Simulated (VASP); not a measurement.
# Au in VASP: single point with PBE

Aim: the single point of Au with PBE.

Everything below comes from runs of VASP 6.6.1. Logs are shortened: lines on timing, memory, paths and dates and some standing lists are left out, and cuts for length are marked.

### Step 1. The cell of the first run

The cell holds a slab with vacuum, 7 atoms: a = 2.884 Å, b = 2.884 Å, c = 29.127 Å, α = 90.00°, β = 90.00°, γ = 60.00°.

### Step 2. Single point, PBE

INCAR

```
PREC = Accurate ; ENCUT = 400
EDIFF = 1E-6 ; ISMEAR = 0
SIGMA = 0.1 ; LREAL = F
LASPH = T ; NELM = 120
ALGO = Normal ; ISIF = 2
LWAVE = F ; LCHARG = F
LDIPOL = T ; IDIPOL = 3
DIPOL = 0.5 0.5 0.500 ; GGA = PE
NBANDS = 48 ; GGA_COMPAT = F
NELMDL = -8
```

KPOINTS

```
Automatic mesh
0
Gamma
  16 16 1
```

POSCAR

```
Au
1.0
    2.8835814537      0.0000000000      0.0000000000
    1.4417907268      2.4972547928      0.0000000000
    0.0000000000      0.0000000000     29.1266063865
Au
7
Direct
    0.0000000000      0.0000000000      0.2450517104
    0.3333333333      0.3333333333      0.3311696907
    0.6666666667      0.6666666667      0.4155241161
    0.0000000000      0.0000000000      0.5000000007
    0.3333333333      0.3333333333      0.5844758848
    0.6666666667      0.6666666667      0.6688303100
    0.0000000000      0.0000000000      0.7549482873
```

Potentials or basis: VASP PAW PBE potentials, release 64 (Au).

Launch:

```bash
$ cat potpaw_PBE.64/Au/POTCAR > POTCAR
$ mpirun -np 1 vasp_std > vasp.out
```

OUTCAR:

```text
PREC = Accurate
   ENCUT = 400
   EDIFF = 1E-6
   ISMEAR = 0
   LREAL = F
   LASPH = T
   NELM = 120
   ISIF = 2
   GGA = PE
   NELMDL = -8

 ion  position               nearest neighbor table
   1  0.000  0.000  0.245-   2 3.01   2 3.01   2 3.01
   2  0.333  0.333  0.331-   3 2.97   3 2.97   3 2.97   1 3.01   1 3.01   1 3.01
   3  0.667  0.667  0.416-   2 2.97   2 2.97   2 2.97   4 2.97   4 2.97   4 2.97
   4  0.000  0.000  0.500-   5 2.97   5 2.97   5 2.97   3 2.97   3 2.97   3 2.97
   5  0.333  0.333  0.584-   6 2.97   6 2.97   6 2.97   4 2.97   4 2.97   4 2.97
   6  0.667  0.667  0.669-   5 2.97   5 2.97   5 2.97   7 3.01   7 3.01   7 3.01
   7  0.000  0.000  0.755-   6 3.01   6 3.01   6 3.01

  LATTYP: Found a hexagonal cell.
 ALAT       =     2.8835814537
 C/A-ratio  =    10.1008439867

  Lattice vectors:

 A1 = (  -1.4417907268,  -2.4972547928,   0.0000000000)
 A2 = (   2.8835814537,   0.0000000000,   0.0000000000)
 A3 = (   0.0000000000,   0.0000000000,  29.1266063865)

Analysis of symmetry for initial positions (statically):
=====================================================================
 Subroutine PRICEL returns:
 Original cell was already a primitive cell.

 Routine SETGRP: Setting up the symmetry group for a
 hexagonal supercell.

 Subroutine GETGRP returns: Found 12 space group operations
 (whereof 12 operations were pure point group operations)
 out of a pool of 24 trial point group operations.

The static configuration has the point symmetry D_3d.

Analysis of symmetry for dynamics (positions and initial velocities):
=====================================================================
 Subroutine PRICEL returns:
 Original cell was already a primitive cell.

 Routine SETGRP: Setting up the symmetry group for a
 hexagonal supercell.

 Subroutine GETGRP returns: Found 12 space group operations
 (whereof 12 operations were pure point group operations)
 out of a pool of 24 trial point group operations.

The dynamic configuration has the point symmetry D_3d.

 Subroutine INISYM returns: Found 12 space group operations
 (whereof 12 operations are pure point group operations),
 and found     1 'primitive' translations

----------------------------------------------------------------------------------------

                                     Primitive cell

  volume of cell :     209.7418

  direct lattice vectors                    reciprocal lattice vectors
     2.883581454  0.000000000  0.000000000     0.346790967 -0.200219858  0.000000000
     1.441790727  2.497254793  0.000000000     0.000000000  0.400439716  0.000000000
     0.000000000  0.000000000 29.126606387     0.000000000  0.000000000  0.034332870

  length of vectors
     2.883581454  2.883581454 29.126606387     0.400439716  0.400439716  0.034332870

  position of ions in fractional coordinates (direct lattice)
     0.000000000  0.000000000  0.245051710
     0.333333333  0.333333333  0.331169691
     0.666666667  0.666666667  0.415524116
     0.000000000  0.000000000  0.500000001
     0.333333333  0.333333333  0.584475885
     0.666666667  0.666666667  0.668830310
     0.000000000  0.000000000  0.754948287

  ion indices of the primitive-cell ions
   primitive index   ion index
                 1           1
                 2           2
                 3           3
                 4           4
                 5           5
                 6           6
                 7           7

----------------------------------------------------------------------------------------

 KPOINTS: Automatic mesh

Automatic generation of k-mesh.
 Grid dimensions read from file:
 generate k-points for:   16   16    1

 Generating k-lattice:

  Cartesian coordinates                     Fractional coordinates (reciprocal lattice)
     0.021674435 -0.012513741  0.000000000     0.062500000 -0.000000000  0.000000000
     0.000000000  0.025027482  0.000000000     0.000000000  0.062500000  0.000000000
     0.000000000  0.000000000  0.034332870     0.000000000  0.000000000  1.000000000

  Length of vectors
     0.025027482  0.025027482  0.034332870

  Shift w.r.t. Gamma in fractional coordinates (k-lattice)
     0.000000000  0.000000000  0.000000000

 Subroutine IBZKPT returns following result:
 ===========================================

 Found     30 irreducible k-points:

 Following reciprocal coordinates:
            Coordinates               Weight
  0.000000  0.000000  0.000000      1.000000
  0.062500  0.000000  0.000000      6.000000
  0.125000  0.000000  0.000000      6.000000
  0.187500  0.000000  0.000000      6.000000
  0.250000  0.000000  0.000000      6.000000
  0.312500  0.000000  0.000000      6.000000
[... 16 lines left out ...]
  0.375000  0.187500  0.000000      6.000000
  0.437500  0.187500  0.000000     12.000000
 [... further k-points ...]
   k-points           NKPTS =     30   k-points in BZ     NKDIM =     30   number of bands    NBANDS=     48
   number of dos      NEDOS =    301   number of ions     NIONS =      7
   total plane-waves  NPLWV =  76800
   dimension x,y,z NGX =    20 NGY =   20 NGZ =  192
   dimension x,y,z NGXF=    40 NGYF=   40 NGZF=  384
   ions per type =               7
   NGX,Y,Z   is equivalent  to a cutoff of  11.53, 11.53, 10.96 a.u.
   NGXF,Y,Z  is equivalent  to a cutoff of  23.06, 23.06, 21.92 a.u.
 SYSTEM =  unknown system
   PREC   = accura    normal or accurate (medium, high low for compatibility)
   ISTART =      0    job   : 0-new  1-cont  2-samecut
   ICHARG =      2    charge: 1-file 2-atom 10-const
   ISPIN  =      1    spin polarized calculation?
   LNONCOLLINEAR =      F non collinear calculations
   LSORBIT =      F    spin-orbit coupling
   LASPH  =      T    aspherical Exc in radial PAW
   ENCUT  =  400.0 eV  29.40 Ry    5.42 a.u.   4.70  4.70 47.50*2*pi/ulx,y,z
   NELM   =    120;   NELMIN=  2; NELMDL= -8     # of ELM steps
   EDIFF  = 0.1E-05   stopping-criterion for ELM
   LREAL  =      F    real-space projection
   EDIFFG = 0.1E-04   stopping-criterion for IOM
   NSW    =      0    number of steps for IOM
   IBRION =     -1    ionic relax: 0-MD 1-quasi-New 2-CG
   NFREE  =      0    steps in history (QN), initial steepest desc. (CG)
   ISIF   =      2    stress and relaxation
   ISYM   =      2    0-nonsym 1-usesym 2-fastsym
   POTIM  = 0.5000    time-step for ionic-motion
   TEBEG  =    0.0;   TEEND  =   0.0 temperature during run
   PSTRESS=    0.0 pullay stress
   NELECT =      77.0000    total number of electrons
   NUPDOWN=      -1.0000    fix difference up-down
   EMIN   =  10.00;   EMAX   =-10.00  energy-range for DOS
   EFERMI =   0.00;   METHOD = LEGACY
   ISMEAR =     0;   SIGMA  =   0.10  broadening in eV -4-tet -1-fermi 0-gaus
   EFERMI_NEDOS =   21; number of points for ismear=-14 and -15
   IALGO  =     38    algorithm
   IMIX   =      4    mixing-type and parameters
     AMIX     =   0.40;   BMIX     =  1.00
     AMIX_MAG =   1.60;   BMIX_MAG =  1.00
  volume/ion in A,a.u.               =      29.96       202.20
  Fermi-wavevector in a.u.,A,eV,Ry     =   1.172223  2.215179 18.695844  1.374106
  Thomas-Fermi vector in A             =   2.308654
   LORBIT       =      0    0 simple, 1 ext, 2 COOP (PROOUT), +10 PAW based schemes
   GGA     = PE    functional components
   LHFCALC =     F    Hartree Fock is set to
   AEXX    =    0.0000 exact exchange contribution
   IVDW    =     0    specifies the selected vdW correction
   LEPSILON=     F    determine dielectric tensor
   LRPA    =     F    only Hartree local field effects (RPA)
 non-spin polarized calculation
 Gauss-broadening in eV      SIGMA  =   0.10
  energy-cutoff  :      400.00
  volume of cell :      209.74
 maximum number of plane-waves:      3863
   NGX =  9   NGY =  9   NGZ = 95

 dipolmoment           0.000000      0.000000      0.000000 electrons x Angstroem

 number of electron      77.0000005 magnetization

 dipolmoment           0.000000      0.000000     -0.000000 electrons x Angstroem

 Free energy of the ion-electron system (eV)
  ---------------------------------------------------
  ext. energy  EPLUGINS =         0.00000000
  ---------------------------------------------------
  free energy    TOTEN  =       -21.92971201 eV

  energy without entropy =      -21.91701247  energy(sigma->0) =      -21.92336224

 E-fermi :   3.0104     XC(G=0):  -7.9197

 val. band max:        2.9950527734   @ k =   0.5000   0.2500   0.0000
 cond. band min:       3.0150813797   @ k =   0.1250   0.0625   0.0000
 fundamental gap:      0.0200286063
 Fermi energy:         3.0103563506

 k-point     1 :       0.0000    0.0000    0.0000
  band No.  band energies     occupation
      1      -6.2454      2.00000
      2      -5.7930      2.00000
      3      -5.1525      2.00000
      4      -4.5381      2.00000
      5      -4.1482      2.00000
      6      -3.9063      2.00000
[... 40 lines left out ...]
     47       9.2679      0.00000
     48       9.5186      0.00000

 k-point     2 :       0.0625    0.0000    0.0000
  band No.  band energies     occupation
      1      -6.1237      2.00000
      2      -5.6727      2.00000
      3      -5.0330      2.00000
      4      -4.4185      2.00000
      5      -4.0352      2.00000
      6      -3.7932      2.00000
[... 40 lines left out ...]
     47       9.3576      0.00000
     48       9.6066      0.00000

 k-point     3 :       0.1250    0.0000    0.0000
  band No.  band energies     occupation
      1      -5.7696      2.00000
      2      -5.3253      2.00000
      3      -4.6918      2.00000
      4      -4.0810      2.00000
      5      -3.7210      2.00000
      6      -3.4755      2.00000
[... 1060 lines left out ...]
     47      11.2739      0.00000
     48      11.3710      0.00000

 k-point    24 :       0.4375    0.1875    0.0000
  band No.  band energies     occupation
      1      -3.2077      2.00000
      2      -3.0392      2.00000
      3      -2.9631      2.00000
      4      -2.7637      2.00000
      5      -2.6127      2.00000
      6      -2.5187      2.00000
[... 40 lines left out ...]
     47      10.2549      0.00000
     48      10.5647      0.00000

 [... further k-points ...]

------------------------ aborting loop because EDIFF is reached ----------------------------------------

 vacuum level on the upper side and lower side of the slab       (xc-potential included)        -0.007        -0.007

  FORCE on cell =-STRESS in cart. coord.  units (eV):
  Direction    XX          YY          ZZ          XY          YZ          ZX
  --------------------------------------------------------------------------------------
  -------------------------------------------------------------------------------------
  Total       -0.4759456     -0.4759456     -0.1564045      0.0000000      0.0000000      0.0000000
  in kB       -3.6356573     -3.6356573     -1.1947441      0.0000000      0.0000000      0.0000000
  external PRESSURE =      -2.8220196 kB  Pullay stress =       0.0000000 kB

 VOLUME and BASIS-vectors are now :
 -----------------------------------------------------------------------------
  energy-cutoff  :      400.00
  volume of cell :      209.74
      direct lattice vectors                 reciprocal lattice vectors
     2.883581454  0.000000000  0.000000000     0.346790967 -0.200219858  0.000000000
     1.441790727  2.497254793  0.000000000     0.000000000  0.400439716  0.000000000
     0.000000000  0.000000000 29.126606387     0.000000000  0.000000000  0.034332870

 POSITION                                       TOTAL-FORCE (eV/Angst)
 -----------------------------------------------------------------------------------
      0.00000      0.00000      7.13752        -0.000000     -0.000000      0.004722
      1.44179      0.83242      9.64585         0.000000     -0.000000     -0.001434
      2.88358      1.66484     12.10281         0.000000      0.000000      0.005496
      0.00000      0.00000     14.56330         0.000000     -0.000000      0.000000
      1.44179      0.83242     17.02380        -0.000000     -0.000000     -0.005496
      2.88358      1.66484     19.48076         0.000000      0.000000      0.001434
      0.00000      0.00000     21.98908        -0.000000      0.000000     -0.004722
 -----------------------------------------------------------------------------------
    total drift:                                0.000000      0.000000     -0.000002

  FREE ENERGIE OF THE ION-ELECTRON SYSTEM (eV)
  ---------------------------------------------------
  free  energy   TOTEN  =       -21.9297120108 eV

  energy  without entropy=      -21.9170124692  energy(sigma->0) =      -21.92336224

 vacuum level on the upper side and lower side of the slab         8.281         8.281
```

Wall time 6.1 min (1 thread of Intel Xeon 8481C, shared host); peak memory 0.34 GiB.

Results:

- Free energy: -21.9297 eV
- Largest force: 0.005 eV/Å
- Band gap on the k mesh: zero (an odd number of electrons rules out a gap without spin polarisation)

Forces in eV/Å, atoms in the order of the input:
```
Au   0.000  0.000  0.005
Au   0.000  0.000 -0.001
Au   0.000  0.000  0.005
Au   0.000  0.000  0.000
Au   0.000  0.000 -0.005
Au   0.000  0.000  0.001
Au   0.000  0.000 -0.005
```

Levels at points of the mesh, in eV from the Fermi level:
```tsv
k point	band 37	band 38	band 39	band 40	band 41	band 42
(0.00, 0.00, 0.00)	-2.24	-2.02	-2.02	-1.96	-1.96	-0.68
(0.50, 0.00, 0.00)	0.48	1.00	1.25	1.25	1.54	1.54
```

Caveat: spin-orbit coupling is left out, which moves the levels of the heavy elements.

The gap in the log of VASP goes by the Fermi energy; the results here count the filled bands.